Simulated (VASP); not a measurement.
Input of a VASP 6.6.1 run:

INCAR

```
SYSTEM = PbF2
ALGO     = Normal         ! electronic algorithm
EDIFF    = 1E-6           ! SCF threshold, eV
ENCUT    = 520            ! plane-wave cutoff, eV
GGA      = PE             ! functional
ISIF     = 2              ! what is computed and relaxed
ISMEAR   = 0              ! smearing method
IVDW     = 12             ! dispersion correction
LASPH    = .TRUE.         ! aspherical terms in the spheres
LCHARG   = .FALSE.        ! write CHGCAR
LREAL    = .FALSE.        ! projectors in reciprocal space
LWAVE    = .FALSE.        ! write WAVECAR
NBANDS   = 21             ! bands
NELM     = 100            ! most SCF steps
PREC     = Accurate       ! precision mode
SIGMA    = 0.05           ! smearing width, eV
```

Contents of KPOINTS:

```
k-points
0
G
  8 8 8
  0 0 0
```

POSCAR

```
PbF2
1.0
    0.0000000000      2.9253022500      3.0589455000
    2.9253022500      0.0000000000      3.0589455000
    2.9253022500      2.9253022500      0.0000000000
Pb F
1 2
Direct
    0.0000000000      0.0000000000      0.0000000000
    0.2500000000      0.2500000000      0.2500000000
    0.7500000000      0.7500000000      0.7500000000
```

Potentials or basis: VASP PAW PBE potentials, release 64 (Pb_d, F).

The run is started by

```sh
$ cat potpaw_PBE.64/Pb_d/POTCAR potpaw_PBE.64/F/POTCAR > POTCAR
$ mpirun -np 1 vasp_std > vasp.out
```

Problem. Predict the pressure.

Solution. 0.6 GPa.

Problem. Estimate the dispersion energy per atom.

Solution. -0.153 eV.

Problem. Estimate the band gap on the k mesh.

Solution. 4.30 eV (least direct gap 4.51 eV).

Stress tensor (GPa, compression positive):
```
 1.40  0.00  0.00
 0.00  1.40  0.00
 0.00  0.00 -0.97
```

Caveat: the cell differs from its parent crystal (strain -0.015 along x and y, +0.030 along z); spin-orbit coupling is left out, which moves the levels of the heavy elements. A k mesh can miss the band edges.

The PBE+D3(BJ) single point behind this (3 atoms in its input) needed 20 s of wall time on one MPI rank of Intel Xeon 6975P-C (Granite Rapids). The host was shared with other jobs, which can slow a run.
